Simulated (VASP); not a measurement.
# BC7 (Pm-3m) in VASP: single point with PBE

Aim: the single point of BC7 with PBE.

Program: VASP 6.6.1. These are calculated values, not measurements. Logs are shortened: lines on timing, memory, paths and dates and some standing lists are left out, and cuts for length are marked.

## (1) The cell of the first run

The structure is cubic, space group Pm-3m (No. 221). The conventional cell has a = 4.628 Å, b = 4.628 Å, c = 4.628 Å, α = 90.00°, β = 90.00°, γ = 90.00°. Within 4.4 Å of B (site symmetry m-3m) lie 32 C at 3.33 to 4.01 Å. Within 1.7 Å of C (site symmetry 4mm) lie 2 C at 1.24 to 1.69 Å. C (site symmetry m-3m) has 6 C at 1.69 Å within 2.2 Å.

The cell was generated, and may not be a known phase.

## (2) Single point, PBE

Input file INCAR:

```
SYSTEM = BC7
ALGO     = Normal         ! electronic algorithm
EDIFF    = 1E-6           ! SCF threshold, eV
ENCUT    = 600            ! plane-wave cutoff, eV
GGA      = PE             ! functional
GGA_COMPAT= .FALSE.      
ISIF     = 2              ! what is computed and relaxed
ISMEAR   = 0              ! smearing method
LASPH    = .TRUE.         ! aspherical terms in the spheres
LCHARG   = .TRUE.         ! write CHGCAR
LELF     = .TRUE.         ! ELF
LREAL    = .FALSE.        ! projectors in reciprocal space
LVHAR    = .TRUE.       
LWAVE    = .FALSE.        ! write WAVECAR
NBANDS   = 26             ! bands
NELM     = 120            ! most SCF steps
PREC     = Accurate       ! precision mode
SIGMA    = 0.2            ! smearing width, eV
```

Input file KPOINTS:

```
k-points
0
G
  3 3 3
  0 0 0
```

Input file POSCAR:

```
BC7
1.0
    4.6283311390      0.0000000000      0.0000000000
    0.0000000000      4.6283311390      0.0000000000
    0.0000000000      0.0000000000      4.6283311390
B C
1 7
Direct
    0.0000000000      0.0000000000      0.0000000000
    0.1344097445      0.5000000000      0.5000000000
    0.8655902555      0.5000000000      0.5000000000
    0.5000000000      0.1344097445      0.5000000000
    0.5000000000      0.8655902555      0.5000000000
    0.5000000000      0.5000000000      0.1344097445
    0.5000000000      0.5000000000      0.8655902555
    0.5000000000      0.5000000000      0.5000000000
```

Potentials or basis: VASP PAW PBE potentials, release 64 (B, C).

Started as:

```console
cat potpaw_PBE.64/B/POTCAR potpaw_PBE.64/C/POTCAR > POTCAR
mpirun -np 1 vasp_std > vasp.out
```

OUTCAR:

```text
SYSTEM = BC7
   EDIFF = 1E-6
   ENCUT = 600
   GGA = PE
   ISIF = 2
   ISMEAR = 0
   LASPH = .TRUE.
   LREAL = .FALSE.
   NELM = 120
   PREC = Accurate

 ion  position               nearest neighbor table
   1  0.000  0.000  0.000-
   2  0.134  0.500  0.500-   3 1.24   8 1.69
   3  0.866  0.500  0.500-   2 1.24   8 1.69
   4  0.500  0.134  0.500-   5 1.24   8 1.69
   5  0.500  0.866  0.500-   4 1.24   8 1.69
   6  0.500  0.500  0.134-   7 1.24   8 1.69
   7  0.500  0.500  0.866-   6 1.24   8 1.69
   8  0.500  0.500  0.500-   2 1.69   3 1.69   4 1.69   5 1.69   6 1.69   7 1.69

  LATTYP: Found a simple cubic cell.
 ALAT       =     4.6283311390

  Lattice vectors:

 A1 = (   4.6283311390,   0.0000000000,   0.0000000000)
 A2 = (   0.0000000000,   4.6283311390,   0.0000000000)
 A3 = (   0.0000000000,   0.0000000000,   4.6283311390)

Analysis of symmetry for initial positions (statically):
=====================================================================
 Subroutine PRICEL returns:
 Original cell was already a primitive cell.

 Routine SETGRP: Setting up the symmetry group for a
 simple cubic supercell.

 Subroutine GETGRP returns: Found 48 space group operations
 (whereof 48 operations were pure point group operations)
 out of a pool of 48 trial point group operations.

The static configuration has the point symmetry O_h .

Analysis of symmetry for dynamics (positions and initial velocities):
=====================================================================
 Subroutine PRICEL returns:
 Original cell was already a primitive cell.

 Routine SETGRP: Setting up the symmetry group for a
 simple cubic supercell.

 Subroutine GETGRP returns: Found 48 space group operations
 (whereof 48 operations were pure point group operations)
 out of a pool of 48 trial point group operations.

The dynamic configuration has the point symmetry O_h .

 Subroutine INISYM returns: Found 48 space group operations
 (whereof 48 operations are pure point group operations),
 and found     1 'primitive' translations

----------------------------------------------------------------------------------------

                                     Primitive cell

  volume of cell :      99.1456

  direct lattice vectors                    reciprocal lattice vectors
     4.628331139  0.000000000  0.000000000     0.216060599  0.000000000  0.000000000
     0.000000000  4.628331139  0.000000000     0.000000000  0.216060599  0.000000000
     0.000000000  0.000000000  4.628331139     0.000000000  0.000000000  0.216060599
[... 82 lines left out ...]
   ISYM   =      2    0-nonsym 1-usesym 2-fastsym
   POTIM  = 0.5000    time-step for ionic-motion
   TEBEG  =    0.0;   TEEND  =   0.0 temperature during run
   PSTRESS=    0.0 pullay stress
   NELECT =      31.0000    total number of electrons
   NUPDOWN=      -1.0000    fix difference up-down
   EMIN   =  10.00;   EMAX   =-10.00  energy-range for DOS
   EFERMI =   0.00;   METHOD = LEGACY
   ISMEAR =     0;   SIGMA  =   0.20  broadening in eV -4-tet -1-fermi 0-gaus
   EFERMI_NEDOS =   21; number of points for ismear=-14 and -15
   IALGO  =     38    algorithm
   IMIX   =      4    mixing-type and parameters
     AMIX     =   0.40;   BMIX     =  1.00
     AMIX_MAG =   1.60;   BMIX_MAG =  1.00
  volume/ion in A,a.u.               =      12.39        83.63
  Fermi-wavevector in a.u.,A,eV,Ry     =   1.111146  2.099761 16.798359  1.234645
  Thomas-Fermi vector in A             =   2.247705
   LORBIT       =      0    0 simple, 1 ext, 2 COOP (PROOUT), +10 PAW based schemes
   GGA     = PE    functional components
   LHFCALC =     F    Hartree Fock is set to
   AEXX    =    0.0000 exact exchange contribution
   IVDW    =     0    specifies the selected vdW correction
   LEPSILON=     F    determine dielectric tensor
   LRPA    =     F    only Hartree local field effects (RPA)
 non-spin polarized calculation
 Gauss-broadening in eV      SIGMA  =   0.20
  energy-cutoff  :      600.00
  volume of cell :       99.15
 maximum number of plane-waves:      3346
 NGX is ok and might be reduce to    40

 number of electron      31.0000001 magnetization

 Free energy of the ion-electron system (eV)
  ---------------------------------------------------
  ext. energy  EPLUGINS =         0.00000000
  ---------------------------------------------------
  free energy    TOTEN  =       -47.99012215 eV

  energy without entropy =      -47.90372910  energy(sigma->0) =      -47.94692562

 E-fermi :   1.1092     XC(G=0):  -9.2011

 val. band max:        1.0245065613   @ k =   0.3333   0.3333   0.0000
 cond. band min:       1.7804018991   @ k =   0.0000   0.0000   0.0000
 fundamental gap:      0.7558953378
 Fermi energy:         1.1091892715

 k-point     1 :       0.0000    0.0000    0.0000
  band No.  band energies     occupation
      1     -15.4705      2.00000
      2     -11.6154      2.00000
      3     -11.6154      2.00000
      4     -10.3047      2.00000
      5      -8.0985      2.00000
      6      -8.0985      2.00000
[... 105 lines left out ...]
     25       8.3851      0.00000
     26       8.6435      0.00000

------------------------ aborting loop because EDIFF is reached ----------------------------------------

  FORCE on cell =-STRESS in cart. coord.  units (eV):
  Direction    XX          YY          ZZ          XY          YZ          ZX
  --------------------------------------------------------------------------------------
  -------------------------------------------------------------------------------------
  Total       -0.0254028     -0.0254028     -0.0254028     -0.0000000     -0.0000000      0.0000000
  in kB       -0.4105057     -0.4105057     -0.4105057     -0.0000000     -0.0000000      0.0000000
  external PRESSURE =      -0.4105057 kB  Pullay stress =       0.0000000 kB

 VOLUME and BASIS-vectors are now :
 -----------------------------------------------------------------------------
  energy-cutoff  :      600.00
  volume of cell :       99.15
      direct lattice vectors                 reciprocal lattice vectors
     4.628331139  0.000000000  0.000000000     0.216060599  0.000000000  0.000000000
     0.000000000  4.628331139  0.000000000     0.000000000  0.216060599  0.000000000
     0.000000000  0.000000000  4.628331139     0.000000000  0.000000000  0.216060599

 POSITION                                       TOTAL-FORCE (eV/Angst)
 -----------------------------------------------------------------------------------
      0.00000      0.00000      0.00000         0.000000      0.000000      0.000000
      0.62209      2.31417      2.31417         0.093086     -0.000000      0.000000
      4.00624      2.31417      2.31417        -0.093086      0.000000      0.000000
      2.31417      0.62209      2.31417         0.000000      0.093086      0.000000
      2.31417      4.00624      2.31417         0.000000     -0.093086      0.000000
      2.31417      2.31417      0.62209         0.000000     -0.000000      0.093086
      2.31417      2.31417      4.00624         0.000000      0.000000     -0.093086
      2.31417      2.31417      2.31417         0.000000      0.000000      0.000000
 -----------------------------------------------------------------------------------
    total drift:                                0.000000      0.000000      0.000000

  FREE ENERGIE OF THE ION-ELECTRON SYSTEM (eV)
  ---------------------------------------------------
  free  energy   TOTEN  =       -47.9901221473 eV

  energy  without entropy=      -47.9037290974  energy(sigma->0) =      -47.94692562
```

stdout:

```text
POSCAR found type information on POSCAR B C
 POSCAR found :  2 types and       8 ions
 scaLAPACK will be used
 LDA part: xc-table for (Slater+PW92), standard interpolation
 POSCAR, INCAR and KPOINTS ok, starting setup
 FFT: planning ... GRIDC
 FFT: planning ... GRID_SOFT
 FFT: planning ... GRID
 WAVECAR not read
 entering main loop
```

Wall time 21 s (1 thread of Intel Xeon 8481C, shared host); peak memory 0.22 GiB.

What came out:

```yaml
Free_energy: -47.9901 eV
Pressure: 0.0 GPa
Largest_force: 0.093 eV/Å
Band_gap_on_the_k_mesh: zero (an odd number of electrons rules out a gap without spin polarisation)
```

Forces on the atoms (eV/Å):
```
B    0.000  0.000  0.000
C    0.093  0.000  0.000
C   -0.093  0.000  0.000
C    0.000  0.093  0.000
C    0.000 -0.093  0.000
C    0.000  0.000  0.093
C    0.000  0.000 -0.093
C    0.000  0.000  0.000
```

Levels at points of the mesh, in eV from the Fermi level:
| k point | band 11 | band 12 | band 13 | band 14 | band 15 | band 16 | band 17 | band 18 | band 19 | band 20 |
| --- | --- | --- | --- | --- | --- | --- | --- | --- | --- | --- |
| (0.00, 0.00, 0.00) | -1.33 | -1.22 | -1.22 | -1.22 | 0.67 | 0.67 | 2.11 | 2.11 | 2.11 | 2.23 |

Caveat: the k points lie up to 0.45 Å⁻¹ apart, too coarse for converged energies and pressures of a metal; an odd number of electrons without spin polarisation forces a metal; a magnetic or distorted state may lie lower.

The gap in the log of VASP goes by the Fermi energy; the results here count the filled bands.